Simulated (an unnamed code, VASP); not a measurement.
# Be3Se2O in VASP and in the unnamed code

```
Be Se O
1.0
     5.31477    0.00000    0.00000
    -2.65739    4.60273    0.00000
     0.00000    0.00000    8.72824
Be Se O
6 4 2
Direct
  0.00000 0.00000 0.25000
  0.00000 0.00000 0.75000
  0.33333 0.66667 0.59711
  0.33333 0.66667 0.90289
  0.66667 0.33333 0.40289
  0.66667 0.33333 0.09711
  0.33333 0.66667 0.42078
  0.33333 0.66667 0.07922
  0.66667 0.33333 0.57922
  0.66667 0.33333 0.92078
  0.33333 0.66667 0.25000
  0.66667 0.33333 0.75000
```

Alike in both runs: task single point; functional PBE; k mesh 6 × 6 × 2; occupations gaussian, width 0.1 eV; collinear spin.

|  | VASP | unnamed code |
| --- | --- | --- |
| version | VASP 6.6.1 | unnamed code |
| potentials or method | VASP PAW PBE potentials, release 64 (Be, Se, O) | scalar-relativistic, plane waves, PAW |
| plane-wave cutoff (eV) | 520 | 420 |
| valence electrons in the cell | 48 | 88 |

VASP gave:

```
gap on the k mesh at the Fermi level (eV) : none
rms of the force components (eV/Å)        : 5.417
net moment per atom (μB)                  : 0.00
```

What did the unnamed code give for the same quantities?

gap on the k mesh at the Fermi level (eV): none; rms of the force components (eV/Å): 5.347; net moment per atom (μB): 0.00.

Atom by atom the forces differ by 0.098 eV/Å (rms over components). A gap of «none» marks a metal or a gap that the smearing closes. VASP's potentials hold 48 valence electrons a cell and the unnamed code's 88, so a difference there can come from the potentials and not from the codes. The unnamed code's warnings: seeded moment not kept.

Run times:

- unnamed code: 45 s of wall time on 1 thread of an Intel Xeon at 2.7 GHz, started by `dft run input.yaml --threads 1 --pin off --max-ram 2560MiB --backend cpu --events-out ev --progress --plain --runs-dir out`.

Each run was timed once on a shared host, so it is rough. A run may also have computed things that aren't shown. The unnamed code was a development build. These times show the scale of the cost.
